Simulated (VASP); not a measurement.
# SiSO in VASP: single point with PBE

Aim: the single point of SiSO with PBE.

Program: VASP 6.6.1. These are calculated values, not measurements. Logs are shortened: lines on timing, memory, paths and dates and some standing lists are left out, and cuts for length are marked.

## (1) The cell of the first run

The cell holds a slab with vacuum, 3 atoms: a = 2.934 Å, b = 2.934 Å, c = 28.749 Å, α = 90.00°, β = 90.00°, γ = 120.00°.

## (2) Single point, PBE

File INCAR:

```
SYSTEM = SiSO
PREC     = Accurate       ! precision mode
ENCUT    = 910            ! plane-wave cutoff, eV
EDIFF    = 1E-6           ! SCF threshold, eV
ISMEAR   = -1             ! smearing method
SIGMA    = 0.02           ! smearing width, eV
LREAL    = .FALSE.        ! projectors in reciprocal space
LASPH    = .TRUE.         ! aspherical terms in the spheres
NELM     = 120            ! most SCF steps
ALGO     = Normal         ! electronic algorithm
ISIF     = 2              ! what is computed and relaxed
LWAVE    = .FALSE.        ! write WAVECAR
LCHARG   = .FALSE.        ! write CHGCAR
LDIPOL   = .TRUE.       
IDIPOL   = 3            
DIPOL    = 0.5 0.5 0.313
GGA      = PE             ! functional
NBANDS   = 15             ! bands
GGA_COMPAT= .FALSE.      
NELMDL   = -8
```

File KPOINTS:

```
regular mesh
0
G
  12 12 1
  0 0 0
```

File POSCAR:

```
SiSO
1.0
    2.9344766426      0.0000000000      0.0000000000
   -1.4672383213      2.5413313193      0.0000000000
    0.0000000000      0.0000000000     28.7492293624
Si O S
1 1 1
Direct
    0.3333333333      0.6666666667      0.3184609472
    0.6666666667      0.3333333333      0.3537518341
    0.6666666667      0.3333333333      0.2669428274
```

Potentials or basis: VASP PAW PBE potentials, release 64 (Si, O_h, S).

Run with:

```sh
> cat potpaw_PBE.64/Si/POTCAR potpaw_PBE.64/O_h/POTCAR potpaw_PBE.64/S/POTCAR > POTCAR
> mpirun -np 1 vasp_std > vasp.out
```

OUTCAR:

```text
SYSTEM = SiSO
   PREC = Accurate
   ENCUT = 910
   EDIFF = 1E-6
   ISMEAR = -1
   LREAL = .FALSE.
   LASPH = .TRUE.
   NELM = 120
   ISIF = 2
   GGA = PE
   NELMDL = -8

 ion  position               nearest neighbor table
   1  0.333  0.667  0.318-   2 1.97   2 1.97   2 1.97   3 2.25   3 2.25   3 2.25
   2  0.667  0.333  0.354-   1 1.97   1 1.97   1 1.97
   3  0.667  0.333  0.267-   1 2.25   1 2.25   1 2.25

  LATTYP: Found a hexagonal cell.
 ALAT       =     2.9344766426
 C/A-ratio  =     9.7970551018

  Lattice vectors:

 A1 = (   2.9344766426,   0.0000000000,   0.0000000000)
 A2 = (  -1.4672383213,   2.5413313193,   0.0000000000)
 A3 = (   0.0000000000,   0.0000000000,  28.7492293624)

Analysis of symmetry for initial positions (statically):
=====================================================================
 Subroutine PRICEL returns:
 Original cell was already a primitive cell.

 Routine SETGRP: Setting up the symmetry group for a
 hexagonal supercell.

 Subroutine GETGRP returns: Found  6 space group operations
 (whereof  6 operations were pure point group operations)
 out of a pool of 24 trial point group operations.

The static configuration has the point symmetry C_3v.

Analysis of symmetry for dynamics (positions and initial velocities):
=====================================================================
 Subroutine PRICEL returns:
 Original cell was already a primitive cell.

 Routine SETGRP: Setting up the symmetry group for a
 hexagonal supercell.

 Subroutine GETGRP returns: Found  6 space group operations
 (whereof  6 operations were pure point group operations)
 out of a pool of 24 trial point group operations.

The dynamic configuration has the point symmetry C_3v.

 Subroutine INISYM returns: Found  6 space group operations
 (whereof  6 operations are pure point group operations),
 and found     1 'primitive' translations

----------------------------------------------------------------------------------------

                                     Primitive cell

  volume of cell :     214.3967

  direct lattice vectors                    reciprocal lattice vectors
     2.934476643  0.000000000  0.000000000     0.340776268  0.196747270  0.000000000
    -1.467238321  2.541331319  0.000000000     0.000000000  0.393494541  0.000000000
     0.000000000  0.000000000 28.749229362     0.000000000  0.000000000  0.034783541

  length of vectors
     2.934476643  2.934476643 28.749229362     0.393494541  0.393494541  0.034783541

  position of ions in fractional coordinates (direct lattice)
     0.333333333  0.666666667  0.318460947
     0.666666667  0.333333333  0.353751834
     0.666666667  0.333333333  0.266942827

  ion indices of the primitive-cell ions
   primitive index   ion index
                 1           1
                 2           2
                 3           3

----------------------------------------------------------------------------------------

 KPOINTS: regular mesh

Automatic generation of k-mesh.
 Grid dimensions read from file:
 generate k-points for:   12   12    1

 Generating k-lattice:

  Cartesian coordinates                     Fractional coordinates (reciprocal lattice)
     0.028398022  0.016395606  0.000000000     0.083333333 -0.000000000  0.000000000
     0.000000000  0.032791212  0.000000000     0.000000000  0.083333333  0.000000000
     0.000000000  0.000000000  0.034783541     0.000000000  0.000000000  1.000000000

  Length of vectors
     0.032791212  0.032791212  0.034783541

  Shift w.r.t. Gamma in fractional coordinates (k-lattice)
     0.000000000  0.000000000  0.000000000

 Subroutine IBZKPT returns following result:
 ===========================================

 Found     19 irreducible k-points:

 Following reciprocal coordinates:
            Coordinates               Weight
  0.000000  0.000000  0.000000      1.000000
  0.083333 -0.000000  0.000000      6.000000
  0.166667 -0.000000  0.000000      6.000000
  0.250000 -0.000000  0.000000      6.000000
  0.333333 -0.000000  0.000000      6.000000
  0.416667 -0.000000  0.000000      6.000000
[... 11 lines left out ...]
  0.333333  0.250000  0.000000     12.000000
  0.333333  0.333333  0.000000      2.000000
   k-points           NKPTS =     19   k-points in BZ     NKDIM =     19   number of bands    NBANDS=     15
   number of dos      NEDOS =    301   number of ions     NIONS =      3
   total plane-waves  NPLWV = 259200
   dimension x,y,z NGX =    30 NGY =   30 NGZ =  288
   dimension x,y,z NGXF=    60 NGYF=   60 NGZF=  576
   ions per type =               1   1   1
   NGX,Y,Z   is equivalent  to a cutoff of  17.00, 17.00, 16.65 a.u.
   NGXF,Y,Z  is equivalent  to a cutoff of  33.99, 33.99, 33.31 a.u.
 SYSTEM =  SiSO
   PREC   = accura    normal or accurate (medium, high low for compatibility)
   ISTART =      0    job   : 0-new  1-cont  2-samecut
   ICHARG =      2    charge: 1-file 2-atom 10-const
   ISPIN  =      1    spin polarized calculation?
   LNONCOLLINEAR =      F non collinear calculations
   LSORBIT =      F    spin-orbit coupling
   LASPH  =      T    aspherical Exc in radial PAW
   ENCUT  =  910.0 eV  66.88 Ry    8.18 a.u.   7.22  7.22 70.71*2*pi/ulx,y,z
   NELM   =    120;   NELMIN=  2; NELMDL= -8     # of ELM steps
   EDIFF  = 0.1E-05   stopping-criterion for ELM
   LREAL  =      F    real-space projection
   EDIFFG = 0.1E-04   stopping-criterion for IOM
   NSW    =      0    number of steps for IOM
   IBRION =     -1    ionic relax: 0-MD 1-quasi-New 2-CG
   NFREE  =      0    steps in history (QN), initial steepest desc. (CG)
   ISIF   =      2    stress and relaxation
   ISYM   =      2    0-nonsym 1-usesym 2-fastsym
   POTIM  = 0.5000    time-step for ionic-motion
   TEBEG  =    0.0;   TEEND  =   0.0 temperature during run
   PSTRESS=    0.0 pullay stress
   NELECT =      16.0000    total number of electrons
   NUPDOWN=      -1.0000    fix difference up-down
   EMIN   =  10.00;   EMAX   =-10.00  energy-range for DOS
   EFERMI =   0.00;   METHOD = LEGACY
   ISMEAR =    -1;   SIGMA  =   0.02  broadening in eV -4-tet -1-fermi 0-gaus
   EFERMI_NEDOS =   21; number of points for ismear=-14 and -15
   IALGO  =     38    algorithm
   IMIX   =      4    mixing-type and parameters
     AMIX     =   0.40;   BMIX     =  1.00
     AMIX_MAG =   1.60;   BMIX_MAG =  1.00
  volume/ion in A,a.u.               =      71.47       482.27
  Fermi-wavevector in a.u.,A,eV,Ry     =   0.689248  1.302490  6.463620  0.475063
  Thomas-Fermi vector in A             =   1.770279
   LORBIT       =      0    0 simple, 1 ext, 2 COOP (PROOUT), +10 PAW based schemes
   GGA     = PE    functional components
   LHFCALC =     F    Hartree Fock is set to
   AEXX    =    0.0000 exact exchange contribution
   IVDW    =     0    specifies the selected vdW correction
   LEPSILON=     F    determine dielectric tensor
   LRPA    =     F    only Hartree local field effects (RPA)
 non-spin polarized calculation
  energy-cutoff  :      910.00
  volume of cell :      214.40
 maximum number of plane-waves:     13403
 NGX is ok and might be reduce to    30
   NGX = 15   NGY = 15   NGZ =141

 dipolmoment           0.000000      0.000000     -0.000009 electrons x Angstroem

 number of electron      16.0000000 magnetization

 dipolmoment           0.000000      0.000000      0.041650 electrons x Angstroem

 Free energy of the ion-electron system (eV)
  ---------------------------------------------------
  ext. energy  EPLUGINS =         0.00000000
  ---------------------------------------------------
  free energy    TOTEN  =       -16.34849814 eV

  energy without entropy =      -16.34811022  energy(sigma->0) =      -16.34830418

 E-fermi :  -2.6025     XC(G=0):  -2.3095

 val. band max:       -2.6025805930   @ k =   0.0000   0.0000   0.0000
 cond. band min:      -2.2549721596   @ k =   0.0833  -0.0000   0.0000
 fundamental gap:      0.3476084334
 Fermi energy:        -2.6025283048

 k-point     1 :       0.0000    0.0000    0.0000
  band No.  band energies     occupation
      1     -24.2972      2.00000
      2     -19.2824      2.00000
      3     -11.2332      2.00000
      4      -7.4758      2.00000
      5      -7.4758      2.00000
      6      -6.3186      2.00000
      7      -2.7358      1.99746
      8      -2.6026      1.00131
      9      -2.6026      1.00131
     10       1.3242      0.00000
     11       2.1076      0.00000
     12       2.5229      0.00000
     13       2.5858      0.00000
     14       2.5858      0.00000
     15       2.8318      0.00000

 k-point     2 :       0.0833   -0.0000    0.0000
  band No.  band energies     occupation
      1     -24.2230      2.00000
      2     -19.1646      2.00000
      3     -11.1631      2.00000
      4      -7.9535      2.00000
      5      -7.5602      2.00000
      6      -6.2570      2.00000
      7      -3.4788      2.00000
      8      -2.8429      1.99999
      9      -2.2550      0.00000
     10       1.4791      0.00000
     11       2.1063      0.00000
     12       2.2741      0.00000
     13       2.6882      0.00000
     14       2.9169      0.00000
     15       2.9950      0.00000

 k-point     3 :       0.1667   -0.0000    0.0000
  band No.  band energies     occupation
      1     -24.0125      2.00000
      2     -18.8154      2.00000
      3     -11.0200      2.00000
      4      -8.9403      2.00000
      5      -7.7815      2.00000
      6      -6.1822      2.00000
      7      -5.0737      2.00000
      8      -3.3792      2.00000
      9      -1.4876      0.00000
     10       1.1349      0.00000
     11       1.9738      0.00000
     12       2.7535      0.00000
     13       2.9819      0.00000
     14       3.4676      0.00000
     15       3.5832      0.00000

 k-point     4 :       0.2500   -0.0000    0.0000
  band No.  band energies     occupation
      1     -23.7039      2.00000
      2     -18.2510      2.00000
      3     -11.2206      2.00000
      4      -9.6128      2.00000
      5      -8.0643      2.00000
      6      -7.2198      2.00000
      7      -5.5862      2.00000
      8      -3.9478      2.00000
      9      -1.0695      0.00000
     10       0.2486      0.00000
     11       2.5129      0.00000
     12       2.8228      0.00000
     13       3.5526      0.00000
     14       4.0156      0.00000
     15       4.0640      0.00000
[... 217 lines left out ...]
 k-point    17 :       0.2500    0.2500    0.0000
  band No.  band energies     occupation
      1     -23.0075      2.00000
      2     -16.4924      2.00000
      3     -12.5391      2.00000
      4     -10.3113      2.00000
      5      -9.3438      2.00000
      6      -8.8134      2.00000
      7      -7.2346      2.00000
      8      -4.7847      2.00000
      9      -0.9968      0.00000
     10       0.1981      0.00000
     11       2.8492      0.00000
     12       4.8132      0.00000
     13       5.5501      0.00000
     14       5.9050      0.00000
     15       6.4215      0.00000

 k-point    18 :       0.3333    0.2500    0.0000
  band No.  band energies     occupation
      1     -22.8670      2.00000
      2     -15.9088      2.00000
      3     -12.9035      2.00000
      4     -10.8899      2.00000
      5      -9.6439      2.00000
      6      -8.6093      2.00000
      7      -7.7839      2.00000
      8      -4.5390      2.00000
      9      -1.2757      0.00000
     10      -0.1973      0.00000
     11       3.5565      0.00000
     12       4.7259      0.00000
     13       6.2961      0.00000
     14       6.9434      0.00000
     15       7.4204      0.00000

 k-point    19 :       0.3333    0.3333    0.0000
  band No.  band energies     occupation
      1     -22.8168      2.00000
      2     -15.6797      2.00000
      3     -12.7571      2.00000
      4     -11.4620      2.00000
      5      -9.5087      2.00000
      6      -8.5233      2.00000
      7      -8.3107      2.00000
      8      -4.4413      2.00000
      9      -0.9098      0.00000
     10      -0.7725      0.00000
     11       3.9568      0.00000
     12       5.4425      0.00000
     13       5.8633      0.00000
     14       7.8515      0.00000
     15       8.1756      0.00000

------------------------ aborting loop because EDIFF is reached ----------------------------------------

 vacuum level on the upper side and lower side of the slab       (xc-potential included)         0.491        -0.506

  FORCE on cell =-STRESS in cart. coord.  units (eV):
  Direction    XX          YY          ZZ          XY          YZ          ZX
  --------------------------------------------------------------------------------------
  -------------------------------------------------------------------------------------
  Total        0.6261932      0.6261932      1.0915016      0.0000000      0.0000000      0.0000000
  in kB        4.6795145      4.6795145      8.1567438      0.0000000      0.0000000      0.0000000
  external PRESSURE =       5.8385910 kB  Pullay stress =       0.0000000 kB

 VOLUME and BASIS-vectors are now :
 -----------------------------------------------------------------------------
  energy-cutoff  :      910.00
  volume of cell :      214.40
      direct lattice vectors                 reciprocal lattice vectors
     2.934476643  0.000000000  0.000000000     0.340776268  0.196747270  0.000000000
    -1.467238321  2.541331319  0.000000000     0.000000000  0.393494541  0.000000000
     0.000000000  0.000000000 28.749229362     0.000000000  0.000000000  0.034783541

 POSITION                                       TOTAL-FORCE (eV/Angst)
 -----------------------------------------------------------------------------------
     -0.00000      1.69422      9.15551        -0.000000      0.000000      0.120016
      1.46724      0.84711     10.17009        -0.000000      0.000000      0.391858
      1.46724      0.84711      7.67440         0.000000     -0.000000     -0.511874
 -----------------------------------------------------------------------------------
    total drift:                               -0.000000      0.000000      0.002651

  FREE ENERGIE OF THE ION-ELECTRON SYSTEM (eV)
  ---------------------------------------------------
  free  energy   TOTEN  =       -16.3484981446 eV

  energy  without entropy=      -16.3481102227  energy(sigma->0) =      -16.34830418

 vacuum level on the upper side and lower side of the slab         2.895         1.884
```

It took 3.4 min on 1 thread of AMD EPYC 7R43 (Zen 3), shared host; peak memory 0.61 GiB.

What came out:

* Free energy: -16.3485 eV
* Largest force: 0.512 eV/Å
* Band gap on the k mesh: zero (filled and empty bands touch)

Forces in eV/Å, atoms in the order of the input:
```
Si   0.000  0.000  0.120
O    0.000  0.000  0.392
S    0.000  0.000 -0.512
```

Levels at points of the mesh, in eV from the Fermi level:
```
           k point  band 4  band 5  band 6  band 7  band 8  band 9  band 10  band 11  band 12  band 13
(0.00, 0.00, 0.00)   -4.87   -4.87   -3.72   -0.13    0.00    0.00     3.93     4.71     5.13     5.19
(0.50, 0.00, 0.00)   -7.68   -6.29   -5.97   -2.24   -2.20    0.54     0.99     4.77     6.59     7.79
```

Caveat: the cutoff is under 1.25 times the usual one of these potentials, so pressure, stress and relaxed cells hold a basis-set (Pulay) error.
